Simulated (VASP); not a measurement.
# BN (Pm) in VASP: relaxation of cell and atoms with PBE

Aim: the relaxation of cell and atoms of BN with PBE.

Everything below comes from runs of VASP 6.6.1. Logs are shortened: lines on timing, memory, paths and dates and some standing lists are left out, and cuts for length are marked.

## Step 1: The cell of the first run

It takes space group Pm (No. 6, monoclinic). Conventional cell: a = 2.465 Å, b = 7.432 Å, c = 2.497 Å, α = 90.00°, β = 119.19°, γ = 90.00°. Within 1.2 Å of B (site symmetry m) lie 1 N at 0.91 Å. B (site symmetry m) has 2 N at 1.17 to 1.30 Å within 1.6 Å. N (site symmetry m) has 1 B at 0.91 Å within 1.2 Å. N (site symmetry m) has 2 B at 1.17 to 1.30 Å within 1.6 Å.

## Step 2: Relaxation of cell and atoms, PBE

File INCAR:

```
SYSTEM = BN
ALGO = All
EDIFF = 1E-7
EDIFFG = -0.04
ENCUT = 800
GGA = PE
GGA_COMPAT = .FALSE.
IBRION = 2
ISEARCH = 1
ISIF = 3
ISMEAR = 0
KPAR = 4
LASPH = .TRUE.
LCHARG = .FALSE.
LREAL = .FALSE.
LWAVE = .FALSE.
NELM = 300
NELMIN = 4
NSW = 90
PREC = Accurate
SIGMA = 0.1
```

File KPOINTS:

```
k-points
0
G
  8 4 8
  0 0 0
```

File POSCAR:

```
BN
1.0
    2.4647231200      0.0000000000      0.0000000000
    0.0000000000      7.4318404100      0.0000000000
   -1.2181244000      0.0000000000      2.1800504800
B N
2 2
Direct
    0.7945526300      0.5000000000      0.4959486500
    0.3873168700      0.0000000000      0.7757440800
    0.9327967900      0.5000000000      0.9058187900
    0.8853337100      0.0000000000      0.8224884800
```

Potentials or basis: VASP PAW PBE potentials, release 64 (B, N).

On the command line:

```sh
$ cat potpaw_PBE.64/B/POTCAR potpaw_PBE.64/N/POTCAR > POTCAR
$ mpirun -np 4 vasp_std > vasp.out
```

OUTCAR:

```text
SYSTEM = BN
   EDIFF = 1E-7
   EDIFFG = -0.04
   ENCUT = 800
   GGA = PE
   IBRION = 2
   ISIF = 3
   ISMEAR = 0
   LASPH = .TRUE.
   LREAL = .FALSE.
   NELM = 300
   NELMIN = 4
   NSW = 90
   PREC = Accurate

 ion  position               nearest neighbor table
   1  0.795  0.500  0.496-   3 0.91   3 1.67   3 1.91
   2  0.387  0.000  0.776-   4 1.17   4 1.30
   3  0.933  0.500  0.906-   1 0.91   1 1.67   1 1.91
   4  0.885  0.000  0.822-   2 1.17   2 1.30

 -----------------------------------------------------------------------------
|                                                                             |
|           W    W    AA    RRRRR   N    N  II  N    N   GGGG   !!!           |
|           W    W   A  A   R    R  NN   N  II  NN   N  G    G  !!!           |
|           W    W  A    A  R    R  N N  N  II  N N  N  G       !!!           |
|           W WW W  AAAAAA  RRRRR   N  N N  II  N  N N  G  GGG   !            |
|           WW  WW  A    A  R   R   N   NN  II  N   NN  G    G                |
|           W    W  A    A  R    R  N    N  II  N    N   GGGG   !!!           |
|                                                                             |
|     The distance between some ions is very small. Please check the          |
|     nearest-neighbor list in the OUTCAR file.                               |
|     I HOPE YOU KNOW WHAT YOU ARE DOING!                                     |
|                                                                             |
 -----------------------------------------------------------------------------

  LATTYP: Found a simple monoclinic cell.
 ALAT       =     2.4647231200
 B/A-ratio  =     3.0152840900
 C/A-ratio  =     1.0132123720
 COS(beta)  =    -0.4877789106

  Lattice vectors:

 A1 = (   2.4647231200,   0.0000000000,   0.0000000000)
 A2 = (   0.0000000000,   7.4318404100,   0.0000000000)
 A3 = (  -1.2181244000,   0.0000000000,   2.1800504800)

Analysis of symmetry for initial positions (statically):
=====================================================================
 Subroutine PRICEL returns:
 Original cell was already a primitive cell.

 Routine SETGRP: Setting up the symmetry group for a
 simple monoclinic supercell.

 Subroutine GETGRP returns: Found  2 space group operations
 (whereof  2 operations were pure point group operations)
 out of a pool of  4 trial point group operations.

The static configuration has the point symmetry C_1h.

Analysis of symmetry for dynamics (positions and initial velocities):
=====================================================================
 Subroutine PRICEL returns:
 Original cell was already a primitive cell.

 Routine SETGRP: Setting up the symmetry group for a
 simple monoclinic supercell.

 Subroutine GETGRP returns: Found  2 space group operations
 (whereof  2 operations were pure point group operations)
 out of a pool of  4 trial point group operations.

The dynamic configuration has the point symmetry C_1h.

 Subroutine INISYM returns: Found  2 space group operations
 (whereof  2 operations are pure point group operations),
 and found     1 'primitive' translations

----------------------------------------------------------------------------------------

                                     Primitive cell

  volume of cell :      39.9329

  direct lattice vectors                    reciprocal lattice vectors
     2.464723120  0.000000000  0.000000000     0.405725086  0.000000000  0.226702836
     0.000000000  7.431840410  0.000000000     0.000000000  0.134556172  0.000000000
    -1.218124400  0.000000000  2.180050480     0.000000000  0.000000000  0.458704975

  length of vectors
     2.464723120  7.431840410  2.497287959     0.464765555  0.134556172  0.458704975

  position of ions in fractional coordinates (direct lattice)
     0.794552630  0.500000000  0.495948650
     0.387316870  0.000000000  0.775744080
     0.932796790  0.500000000  0.905818790
     0.885333710  0.000000000  0.822488480

  ion indices of the primitive-cell ions
   primitive index   ion index
                 1           1
                 2           2
                 3           3
                 4           4

----------------------------------------------------------------------------------------

[... 50 lines left out ...]
 [... further k-points ...]
   k-points           NKPTS =    102   k-points in BZ     NKDIM =    102   number of bands    NBANDS=     12
   number of dos      NEDOS =    301   number of ions     NIONS =      4
   total plane-waves  NPLWV =  40320
   dimension x,y,z NGX =    24 NGY =   70 NGZ =   24
   dimension x,y,z NGXF=    48 NGYF=  140 NGZF=   48
   ions per type =               2   2
   NGX,Y,Z   is equivalent  to a cutoff of  16.19, 15.66, 15.98 a.u.
   NGXF,Y,Z  is equivalent  to a cutoff of  32.38, 31.32, 31.95 a.u.
 SYSTEM =  BN
   PREC   = accura    normal or accurate (medium, high low for compatibility)
   ISTART =      0    job   : 0-new  1-cont  2-samecut
   ICHARG =      2    charge: 1-file 2-atom 10-const
   ISPIN  =      1    spin polarized calculation?
   LNONCOLLINEAR =      F non collinear calculations
   LSORBIT =      F    spin-orbit coupling
   LASPH  =      T    aspherical Exc in radial PAW
   ENCUT  =  800.0 eV  58.80 Ry    7.67 a.u.   5.68 17.14  5.76*2*pi/ulx,y,z
   NELM   =    300;   NELMIN=  4; NELMDL= -5     # of ELM steps
   EDIFF  = 0.1E-06   stopping-criterion for ELM
   LREAL  =      F    real-space projection
   EDIFFG = -.4E-01   stopping-criterion for IOM
   NSW    =     90    number of steps for IOM
   IBRION =      2    ionic relax: 0-MD 1-quasi-New 2-CG
   NFREE  =      1    steps in history (QN), initial steepest desc. (CG)
   ISIF   =      3    stress and relaxation
   ISYM   =      2    0-nonsym 1-usesym 2-fastsym
   POTIM  = 0.5000    time-step for ionic-motion
   TEBEG  =    0.0;   TEEND  =   0.0 temperature during run
   PSTRESS=    0.0 pullay stress
   NELECT =      16.0000    total number of electrons
   NUPDOWN=      -1.0000    fix difference up-down
   EMIN   =  10.00;   EMAX   =-10.00  energy-range for DOS
   EFERMI =   0.00;   METHOD = LEGACY
   ISMEAR =     0;   SIGMA  =   0.10  broadening in eV -4-tet -1-fermi 0-gaus
   EFERMI_NEDOS =   21; number of points for ismear=-14 and -15
   IALGO  =     58    algorithm
   IMIX   =      4    mixing-type and parameters
     AMIX     =   0.40;   BMIX     =  1.00
     AMIX_MAG =   1.60;   BMIX_MAG =  1.00
  volume/ion in A,a.u.               =       9.98        67.37
  Fermi-wavevector in a.u.,A,eV,Ry     =   1.206900  2.280710 19.818336  1.456607
  Thomas-Fermi vector in A             =   2.342553
   LORBIT       =      0    0 simple, 1 ext, 2 COOP (PROOUT), +10 PAW based schemes
   GGA     = PE    functional components
   LHFCALC =     F    Hartree Fock is set to
   AEXX    =    0.0000 exact exchange contribution
   IVDW    =     0    specifies the selected vdW correction
   LEPSILON=     F    determine dielectric tensor
   LRPA    =     F    only Hartree local field effects (RPA)
 conjugate gradient relaxation of ions
 non-spin polarized calculation
 Gauss-broadening in eV      SIGMA  =   0.10
  energy-cutoff  :      800.00
  volume of cell :       39.93
 maximum number of plane-waves:      2076
   NGX = 11   NGY = 35   NGZ = 11

--------------------------------------- Ionic step        1  -------------------------------------------

 number of electron      16.0000001 magnetization

 Free energy of the ion-electron system (eV)
  ---------------------------------------------------
  ext. energy  EPLUGINS =         0.00000000
  ---------------------------------------------------
  free energy    TOTEN  =       -17.84827256 eV

  energy without entropy =      -17.84827256  energy(sigma->0) =      -17.84827256

------------------------ aborting loop because EDIFF is reached ----------------------------------------

  FORCE on cell =-STRESS in cart. coord.  units (eV):
  Direction    XX          YY          ZZ          XY          YZ          ZX
  --------------------------------------------------------------------------------------
  -------------------------------------------------------------------------------------
  Total       22.7110243      0.2325453     77.9927460      0.0000000      0.0000000     -9.5325938
  in kB      911.2053083      9.3301155   3129.2029409      0.0000000      0.0000000   -382.4640382
  external PRESSURE =    1349.9127882 kB  Pullay stress =       0.0000000 kB
[... 95 lines left out ...]
  FREE ENERGIE OF THE ION-ELECTRON SYSTEM (eV)
  ---------------------------------------------------
  free  energy   TOTEN  =        -8.3645770424 eV

  energy  without entropy=       -8.3474623805  energy(sigma->0) =       -8.35601971

 E-fermi :  -1.4564     XC(G=0):  -7.4667

 val. band max:       -1.4919349118   @ k =   0.0000   0.5000   0.5000
 cond. band min:      -1.4158297393   @ k =  -0.1250   0.0000   0.1250
 fundamental gap:      0.0761051726
 Fermi energy:        -1.4563826140

 k-point     1 :       0.0000    0.0000    0.0000
  band No.  band energies     occupation
      1     -17.0104      2.00000
      2     -16.8915      2.00000
      3      -6.7116      2.00000
      4      -5.4337      2.00000
      5      -5.3595      2.00000
      6      -4.1701      2.00000
      7      -3.9101      2.00000
      8      -2.5028      2.00000
      9      -1.3231      0.05950
     10       2.5003      0.00000
     11       5.2342      0.00000
     12       7.2000      0.00000
[... 333 lines left out ...]
      1     -16.9695      2.00000
      2     -16.8789      2.00000
      3      -6.7069      2.00000
      4      -5.8390      2.00000
      5      -5.1454      2.00000
      6      -4.3140      2.00000
      7      -4.1806      2.00000
      8      -2.1368      2.00000
      9      -1.1984      0.00026
     10       2.8658      0.00000
     11       5.0070      0.00000
     12       7.3998      0.00000

 [... further k-points ...]

[... ionic steps 4 to 65 ...]

--------------------------------------- Ionic step       66  -------------------------------------------

 number of electron      16.0000000 magnetization

------------------------ aborting loop because EDIFF is reached ----------------------------------------
[... 71 lines left out ...]
--------------------------------------- Ionic step       68  -------------------------------------------

 number of electron      16.0000000 magnetization

 Free energy of the ion-electron system (eV)
  ---------------------------------------------------
  ext. energy  EPLUGINS =         0.00000000
  ---------------------------------------------------
  free energy    TOTEN  =       -35.21718243 eV

  energy without entropy =      -35.21718243  energy(sigma->0) =      -35.21718243

 E-fermi :   1.2894     XC(G=0):  -8.8809

 val. band max:        0.8759189324   @ k =   0.3750   0.0000   0.2500
 cond. band min:       5.2202699036   @ k =   0.5000   0.0000  -0.0000
 fundamental gap:      4.3443509712
 Fermi energy:         1.2893766992

 k-point     1 :       0.0000    0.0000    0.0000
  band No.  band energies     occupation
      1     -16.7218      2.00000
      2     -16.6573      2.00000
      3      -4.6674      2.00000
      4      -3.8585      2.00000
      5      -0.4403      2.00000
      6      -0.4386      2.00000
      7      -0.4144      2.00000
      8      -0.4126      2.00000
      9       5.4286      0.00000
     10       9.1645      0.00000
     11      11.5682      0.00000
     12      12.4410      0.00000
[... 376 lines left out ...]
  FREE ENERGIE OF THE ION-ELECTRON SYSTEM (eV)
  ---------------------------------------------------
  free  energy   TOTEN  =       -35.2171824301 eV

  energy  without entropy=      -35.2171824301  energy(sigma->0) =      -35.21718243

 reached required accuracy - stopping structural energy minimisation
```

Wall time 23 min (4 MPI ranks of AMD EPYC 7R13 (Zen 3), shared host); peak memory 0.32 GiB.

What came out:

```
Free energy                           : -35.2172 eV
Relaxed volume                        : 10.86 Å³/atom
Relaxed cell                          : a = 2.512 Å, b = 7.950 Å, c = 2.511 Å, α = 90.00°, β = 119.97°, γ = 90.00°
Space group after relaxing (to 0.1 Å) : P2_1/m (No. 11)
Pressure after relaxing               : 0.1 GPa
Largest force after relaxing          : 0.032 eV/Å
Band gap on the k mesh                : 4.34 eV (least direct gap 4.55 eV)
```

Forces in eV/Å, atoms in the order of the input:
```
B   -0.030  0.000  0.010
B    0.025  0.000 -0.009
N    0.023  0.000 -0.006
N   -0.018  0.000  0.004
```

Stress tensor (GPa, compression positive):
```
 0.05  0.00 -0.23
 0.00  0.15  0.00
-0.23  0.00  0.19
```

Final structure:
```cif
data_structure
_symmetry_space_group_name_H-M 'P 1'
_symmetry_Int_Tables_number 1
_cell_length_a 2.5123
_cell_length_b 7.9495
_cell_length_c 2.5109
_cell_angle_alpha 90.000
_cell_angle_beta 119.966
_cell_angle_gamma 90.000
_cell_volume 43.44
loop_
_atom_site_label
_atom_site_type_symbol
_atom_site_fract_x
_atom_site_fract_y
_atom_site_fract_z
_atom_site_occupancy
B1 B 0.02341 0.50000 0.03443 1
B2 B 0.47661 0.00000 0.46556 1
N1 N 0.68974 0.50000 0.36788 1
N2 N 0.81024 0.00000 0.13214 1
```

Levels at points of the mesh, in eV from the valence-band top:
```
           k point  band 4  band 5  band 6  band 7  band 8  band 9  band 10  band 11  band 12
(0.00, 0.00, 0.00)   -4.73   -1.32   -1.31   -1.29   -1.29    4.55     8.29    10.69    11.57
(0.50, 0.00, 0.00)   -8.79   -4.06   -4.06   -1.06   -0.65    4.34     5.35     9.48     9.94
(0.00, 0.50, 0.00)   -5.17   -1.32   -1.31   -1.29   -1.29    6.03     6.03    11.57    11.68
(0.50, 0.50, 0.00)   -8.81   -4.06   -4.06   -0.86   -0.86    4.80     4.80     9.74     9.74
(0.00, 0.00, 0.50)   -8.79   -4.07   -4.07   -1.05   -0.65    4.45     5.24     9.41     9.98
(0.50, 0.00, 0.50)   -8.78   -4.09   -4.08   -0.86   -0.86    4.66     5.09     9.57     9.74
(0.00, 0.50, 0.50)   -8.81   -4.07   -4.07   -0.85   -0.85    4.80     4.80     9.73     9.73
(0.50, 0.50, 0.50)   -8.80   -4.09   -4.09   -0.85   -0.85    4.80     4.80     9.76     9.76
```

Caveat: this functional lacks dispersion, which binds layers or chains, so the pressure and a relaxed spacing across them are unreliable. A k mesh can miss the band edges.
